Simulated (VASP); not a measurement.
# K4S3 in VASP: single point with PBE

Aim: the single point of K4S3 with PBE.

Program: VASP 6.6.1. These are calculated values, not measurements. Logs are shortened: lines on timing, memory, paths and dates and some standing lists are left out, and cuts for length are marked.

### Step 1. The cell of the first run

The cell holds a slab with vacuum, 7 atoms: a = 5.226 Å, b = 5.226 Å, c = 25.391 Å, α = 90.00°, β = 90.00°, γ = 90.00°.

### Step 2. Single point, PBE

INCAR

```
  PREC = Accurate
  ENCUT = 400
  EDIFF = 1E-6
  ISMEAR = 0
  SIGMA = 0.05
  LREAL = False
  LASPH = True
  NELM = 120
  ALGO = Normal
  ISIF = 2
  LWAVE = False
  LCHARG = False
  LDIPOL = True
  IDIPOL = 3
  DIPOL = 0.5 0.5 0.500
  GGA = PE
  NBANDS = 36
  GGA_COMPAT = False
  NELMDL = -8
```

KPOINTS

```
regular mesh
0
Gamma
  5 5 1
```

POSCAR

```
K4S3
1.0
    5.2262262200      0.0000000000      0.0000000000
    0.0000000000      5.2262262200      0.0000000000
    0.0000000000      0.0000000000     25.3910001734
S K
3 4
Direct
    0.5000000000      0.5000000000      0.3544563010
    0.0000000000      0.0000000000      0.5006367400
    0.5000000000      0.5000000000      0.6346430619
    0.0000000000      0.5000000000      0.4272281505
    0.5000000000      0.0000000000      0.4272281505
    0.5000000000      0.0000000000      0.5782557318
    0.0000000000      0.5000000000      0.5782557318
```

Potentials or basis: VASP PAW PBE potentials, release 64 (S, K_sv).

The run is started by

```bash
> cat potpaw_PBE.64/S/POTCAR potpaw_PBE.64/K_sv/POTCAR > POTCAR
> mpirun -np 1 vasp_std > vasp.out
```

OUTCAR:

```text
PREC = Accurate
   ENCUT = 400
   EDIFF = 1E-6
   ISMEAR = 0
   LREAL = False
   LASPH = True
   NELM = 120
   ISIF = 2
   GGA = PE
   NELMDL = -8

 ion  position               nearest neighbor table
   1  0.500  0.500  0.354-   4 3.20   5 3.20   5 3.20   4 3.20
   2  0.000  0.000  0.501-   4 3.21   5 3.21   4 3.21   5 3.21   6 3.27   7 3.27   7 3.27   6 3.27

   3  0.500  0.500  0.635-   6 2.98   7 2.98   6 2.98   7 2.98
   4  0.000  0.500  0.427-   1 3.20   1 3.20   2 3.21   2 3.21   5 3.70   5 3.70   5 3.70   5 3.70

   5  0.500  0.000  0.427-   1 3.20   1 3.20   2 3.21   2 3.21   4 3.70   4 3.70   4 3.70   4 3.70

   6  0.500  0.000  0.578-   3 2.98   3 2.98   2 3.27   2 3.27   7 3.70   7 3.70   7 3.70   7 3.70

   7  0.000  0.500  0.578-   3 2.98   3 2.98   2 3.27   2 3.27   6 3.70   6 3.70   6 3.70   6 3.70

  LATTYP: Found a simple tetragonal cell.
 ALAT       =     5.2262262200
 C/A-ratio  =     4.8583813835

  Lattice vectors:

 A1 = (   5.2262262200,   0.0000000000,   0.0000000000)
 A2 = (   0.0000000000,   5.2262262200,   0.0000000000)
 A3 = (   0.0000000000,   0.0000000000,  25.3910001734)

Analysis of symmetry for initial positions (statically):
=====================================================================
 Subroutine PRICEL returns:
 Original cell was already a primitive cell.

 Routine SETGRP: Setting up the symmetry group for a
 simple tetragonal supercell.

 Subroutine GETGRP returns: Found  8 space group operations
 (whereof  8 operations were pure point group operations)
 out of a pool of 16 trial point group operations.

The static configuration has the point symmetry C_4v.

Analysis of symmetry for dynamics (positions and initial velocities):
=====================================================================
 Subroutine PRICEL returns:
 Original cell was already a primitive cell.

 Routine SETGRP: Setting up the symmetry group for a
 simple tetragonal supercell.

 Subroutine GETGRP returns: Found  8 space group operations
 (whereof  8 operations were pure point group operations)
 out of a pool of 16 trial point group operations.

The dynamic configuration has the point symmetry C_4v.

 Subroutine INISYM returns: Found  8 space group operations
 (whereof  8 operations are pure point group operations),
 and found     1 'primitive' translations

----------------------------------------------------------------------------------------

                                     Primitive cell

  volume of cell :     693.5156

  direct lattice vectors                    reciprocal lattice vectors
     5.226226220  0.000000000  0.000000000     0.191342655  0.000000000  0.000000000
     0.000000000  5.226226220  0.000000000     0.000000000  0.191342655  0.000000000
     0.000000000  0.000000000 25.391000173     0.000000000  0.000000000  0.039384033

  length of vectors
     5.226226220  5.226226220 25.391000173     0.191342655  0.191342655  0.039384033

  position of ions in fractional coordinates (direct lattice)
     0.500000000  0.500000000  0.354456301
     0.000000000  0.000000000  0.500636740
     0.500000000  0.500000000  0.634643062
     0.000000000  0.500000000  0.427228150
     0.500000000  0.000000000  0.427228150
     0.500000000  0.000000000  0.578255732
     0.000000000  0.500000000  0.578255732

  ion indices of the primitive-cell ions
   primitive index   ion index
                 1           1
                 2           2
                 3           3
                 4           4
                 5           5
                 6           6
                 7           7

----------------------------------------------------------------------------------------

 KPOINTS: regular mesh

Automatic generation of k-mesh.
 Grid dimensions read from file:
 generate k-points for:    5    5    1

 Generating k-lattice:

  Cartesian coordinates                     Fractional coordinates (reciprocal lattice)
     0.038268531  0.000000000  0.000000000     0.200000000  0.000000000  0.000000000
     0.000000000  0.038268531  0.000000000     0.000000000  0.200000000  0.000000000
     0.000000000  0.000000000  0.039384033     0.000000000  0.000000000  1.000000000

  Length of vectors
     0.038268531  0.038268531  0.039384033

  Shift w.r.t. Gamma in fractional coordinates (k-lattice)
     0.000000000  0.000000000  0.000000000

 Subroutine IBZKPT returns following result:
 ===========================================

 Found      6 irreducible k-points:

 Following reciprocal coordinates:
            Coordinates               Weight
  0.000000  0.000000  0.000000      1.000000
  0.200000  0.000000  0.000000      4.000000
  0.400000  0.000000  0.000000      4.000000
  0.200000  0.200000  0.000000      4.000000
  0.400000  0.200000  0.000000      8.000000
  0.400000  0.400000  0.000000      4.000000
   k-points           NKPTS =      6   k-points in BZ     NKDIM =      6   number of bands    NBANDS=     36
   number of dos      NEDOS =    301   number of ions     NIONS =      7
   total plane-waves  NPLWV = 217728
   dimension x,y,z NGX =    36 NGY =   36 NGZ =  168
   dimension x,y,z NGXF=    72 NGYF=   72 NGZF=  336
   ions per type =               3   4
   NGX,Y,Z   is equivalent  to a cutoff of  11.45, 11.45, 11.00 a.u.
   NGXF,Y,Z  is equivalent  to a cutoff of  22.90, 22.90, 22.00 a.u.
 SYSTEM =  unknown system
   PREC   = accura    normal or accurate (medium, high low for compatibility)
   ISTART =      0    job   : 0-new  1-cont  2-samecut
   ICHARG =      2    charge: 1-file 2-atom 10-const
   ISPIN  =      1    spin polarized calculation?
   LNONCOLLINEAR =      F non collinear calculations
   LSORBIT =      F    spin-orbit coupling
   LASPH  =      T    aspherical Exc in radial PAW
   ENCUT  =  400.0 eV  29.40 Ry    5.42 a.u.   8.52  8.52 41.41*2*pi/ulx,y,z
   NELM   =    120;   NELMIN=  2; NELMDL= -8     # of ELM steps
   EDIFF  = 0.1E-05   stopping-criterion for ELM
   LREAL  =      F    real-space projection
   EDIFFG = 0.1E-04   stopping-criterion for IOM
   NSW    =      0    number of steps for IOM
   IBRION =     -1    ionic relax: 0-MD 1-quasi-New 2-CG
   NFREE  =      0    steps in history (QN), initial steepest desc. (CG)
   ISIF   =      2    stress and relaxation
   ISYM   =      2    0-nonsym 1-usesym 2-fastsym
   POTIM  = 0.5000    time-step for ionic-motion
   TEBEG  =    0.0;   TEEND  =   0.0 temperature during run
   PSTRESS=    0.0 pullay stress
   NELECT =      54.0000    total number of electrons
   NUPDOWN=      -1.0000    fix difference up-down
   EMIN   =  10.00;   EMAX   =-10.00  energy-range for DOS
   EFERMI =   0.00;   METHOD = LEGACY
   ISMEAR =     0;   SIGMA  =   0.05  broadening in eV -4-tet -1-fermi 0-gaus
   EFERMI_NEDOS =   21; number of points for ismear=-14 and -15
   IALGO  =     38    algorithm
   IMIX   =      4    mixing-type and parameters
     AMIX     =   0.40;   BMIX     =  1.00
     AMIX_MAG =   1.60;   BMIX_MAG =  1.00
  volume/ion in A,a.u.               =      99.07       668.58
  Fermi-wavevector in a.u.,A,eV,Ry     =   0.699070  1.321051  6.649152  0.488699
  Thomas-Fermi vector in A             =   1.782848
   LORBIT       =      0    0 simple, 1 ext, 2 COOP (PROOUT), +10 PAW based schemes
   GGA     = PE    functional components
   LHFCALC =     F    Hartree Fock is set to
   AEXX    =    0.0000 exact exchange contribution
   IVDW    =     0    specifies the selected vdW correction
   LEPSILON=     F    determine dielectric tensor
   LRPA    =     F    only Hartree local field effects (RPA)
 non-spin polarized calculation
 Gauss-broadening in eV      SIGMA  =   0.05
  energy-cutoff  :      400.00
  volume of cell :      693.52
 maximum number of plane-waves:     12633
 NGX is ok and might be reduce to    36
   NGX = 17   NGY = 17   NGZ = 83

 dipolmoment           0.000000      0.000000      0.084551 electrons x Angstroem

 number of electron      54.0000009 magnetization

 dipolmoment           0.000000      0.000000     -0.053124 electrons x Angstroem

 Free energy of the ion-electron system (eV)
  ---------------------------------------------------
  ext. energy  EPLUGINS =         0.00000000
  ---------------------------------------------------
  free energy    TOTEN  =       -19.50699892 eV

  energy without entropy =      -19.44956773  energy(sigma->0) =      -19.47828333

 E-fermi :  -4.5413     XC(G=0):  -2.9713

 val. band max:       -4.5485000238   @ k =   0.0000   0.0000   0.0000
 cond. band min:      -4.5252247621   @ k =   0.4000   0.4000   0.0000
 fundamental gap:      0.0232752617
 Fermi energy:        -4.5413351100

 k-point     1 :       0.0000    0.0000    0.0000
  band No.  band energies     occupation
      1     -33.7161      2.00000
      2     -33.6600      2.00000
      3     -33.4214      2.00000
      4     -33.3633      2.00000
      5     -17.3710      2.00000
      6     -17.3710      2.00000
[... 28 lines left out ...]
     35       1.6915      0.00000
     36       1.7594      0.00000

 k-point     2 :       0.2000    0.0000    0.0000
  band No.  band energies     occupation
      1     -33.7106      2.00000
      2     -33.6653      2.00000
      3     -33.4157      2.00000
      4     -33.3687      2.00000
      5     -17.3661      2.00000
      6     -17.3441      2.00000
[... 28 lines left out ...]
     35       1.8251      0.00000
     36       1.8703      0.00000

 k-point     3 :       0.4000    0.0000    0.0000
  band No.  band energies     occupation
      1     -33.6964      2.00000
      2     -33.6791      2.00000
      3     -33.4010      2.00000
      4     -33.3830      2.00000
      5     -17.3254      2.00000
      6     -17.2743      2.00000
[... 28 lines left out ...]
     35       1.8662      0.00000
     36       2.1483      0.00000

 k-point     4 :       0.2000    0.2000    0.0000
  band No.  band energies     occupation
      1     -33.7062      2.00000
      2     -33.6695      2.00000
      3     -33.4111      2.00000
      4     -33.3730      2.00000
      5     -17.4175      2.00000
      6     -17.2617      2.00000
[... 28 lines left out ...]
     35       1.8080      0.00000
     36       2.0539      0.00000

 k-point     5 :       0.4000    0.2000    0.0000
  band No.  band energies     occupation
      1     -33.6946      2.00000
      2     -33.6806      2.00000
      3     -33.3991      2.00000
      4     -33.3845      2.00000
      5     -17.4202      2.00000
      6     -17.3405      2.00000
[... 28 lines left out ...]
     35       1.8946      0.00000
     36       1.9721      0.00000

 k-point     6 :       0.4000    0.4000    0.0000
  band No.  band energies     occupation
      1     -33.6900      2.00000
      2     -33.6847      2.00000
      3     -33.3943      2.00000
      4     -33.3887      2.00000
      5     -17.4850      2.00000
      6     -17.4381      2.00000
[... 28 lines left out ...]
     35       2.0283      0.00000
     36       2.2455      0.00000

------------------------ aborting loop because EDIFF is reached ----------------------------------------

 vacuum level on the upper side and lower side of the slab       (xc-potential included)        -0.366         0.013

  FORCE on cell =-STRESS in cart. coord.  units (eV):
  Direction    XX          YY          ZZ          XY          YZ          ZX
  --------------------------------------------------------------------------------------
  -------------------------------------------------------------------------------------
  Total        2.4734485      2.4734485     -0.9713863      0.0000000     -0.0000000      0.0000000
  in kB        5.7142237      5.7142237     -2.2441214      0.0000000     -0.0000000      0.0000000
  external PRESSURE =       3.0614420 kB  Pullay stress =       0.0000000 kB

 VOLUME and BASIS-vectors are now :
 -----------------------------------------------------------------------------
  energy-cutoff  :      400.00
  volume of cell :      693.52
      direct lattice vectors                 reciprocal lattice vectors
     5.226226220  0.000000000  0.000000000     0.191342655  0.000000000  0.000000000
     0.000000000  5.226226220  0.000000000     0.000000000  0.191342655  0.000000000
     0.000000000  0.000000000 25.391000173     0.000000000  0.000000000  0.039384033

 POSITION                                       TOTAL-FORCE (eV/Angst)
 -----------------------------------------------------------------------------------
      2.61311      2.61311      9.00000         0.000000      0.000000      0.546355
      0.00000      0.00000     12.71167         0.000000      0.000000     -0.014438
      2.61311      2.61311     16.11422         0.000000     -0.000000      0.010831
      0.00000      2.61311     10.84775        -0.000000     -0.000000     -0.274841
      2.61311      0.00000     10.84775         0.000000      0.000000     -0.274841
      2.61311      0.00000     14.68249         0.000000      0.000000      0.003467
      0.00000      2.61311     14.68249         0.000000      0.000000      0.003467
 -----------------------------------------------------------------------------------
    total drift:                                0.000000     -0.000000      0.002903

  FREE ENERGIE OF THE ION-ELECTRON SYSTEM (eV)
  ---------------------------------------------------
  free  energy   TOTEN  =       -19.5069989249 eV

  energy  without entropy=      -19.4495677307  energy(sigma->0) =      -19.47828333

 vacuum level on the upper side and lower side of the slab         1.759         2.140
```

Run time: 4.9 min. Hardware: 1 thread of Intel Xeon 8481C, shared host; peak memory 0.54 GiB.

What came out:

```
Free energy            : -19.5070 eV
Largest force          : 0.546 eV/Å
Band gap on the k mesh : zero (bands 27 and 28 overlap by 0.04 eV)
```

Forces on the atoms (eV/Å):
```
S    0.000  0.000  0.546
S    0.000  0.000 -0.014
S    0.000  0.000  0.011
K    0.000  0.000 -0.275
K    0.000  0.000 -0.275
K    0.000  0.000  0.003
K    0.000  0.000  0.003
```

The gap in the log of VASP goes by the Fermi energy; the results here count the filled bands.